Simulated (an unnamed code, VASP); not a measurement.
CdSe in VASP and in the unnamed code

```
CELL_PARAMETERS angstrom
0.03072 3.00475 2.97403
3.00475 0.03072 2.97403
3.03546 3.03546 0.00000
ATOMIC_POSITIONS crystal
Cd 0.00210 0.00210 0.99790
Se 0.24790 0.24790 0.25210
```

Change from the starting cell: strained cell.

Alike in both runs: task relaxation of the atoms; functional LDA; k mesh 10 × 10 × 10; occupations gaussian, width 0.02 eV; no spin polarisation.

|  | VASP | unnamed code |
| --- | --- | --- |
| version | VASP 6.6.1 | unnamed code |
| potentials or method | VASP PAW LDA potentials, release 64 (Cd, Se), cutoff 450 eV | scalar-relativistic, plane waves, PAW |
| valence electrons in the cell | 18 | 36 |

The unnamed code gave:

* gap on the k mesh at the Fermi level, each at its own relaxed structure (eV): 0.39

Q: Estimate VASP's values.

A: gap on the k mesh at the Fermi level, each at its own relaxed structure (eV): 0.42.

LDA's correlation is that of Perdew and Zunger in VASP and of Perdew and Wang (1992) in the unnamed code. VASP's potentials hold 18 valence electrons a cell and the unnamed code's 36, so a difference there can come from the potentials and not from the codes. The unnamed code's warnings: stress scf threshold loose.

Cost of the runs:

|  | VASP | unnamed code |
| --- | --- | --- |
| wall time | not given | 13 s |
| run on | 1 core | 4 threads |
| processor | Intel Xeon 6975P-C | Arm Neoverse V2 |
| launch command | `mpirun -np 1 vasp_std > vasp.out` | `dft run input.yaml --threads 4 --pin off --max-ram 10240MiB --backend cpu --events-out ev --progress --plain --runs-dir out` |

Each time is that of a single run on a shared host, so it is rough. The unnamed code's time covers its whole relaxation, of 3 steps. The unnamed code was a development build. These times show the scale of the cost.
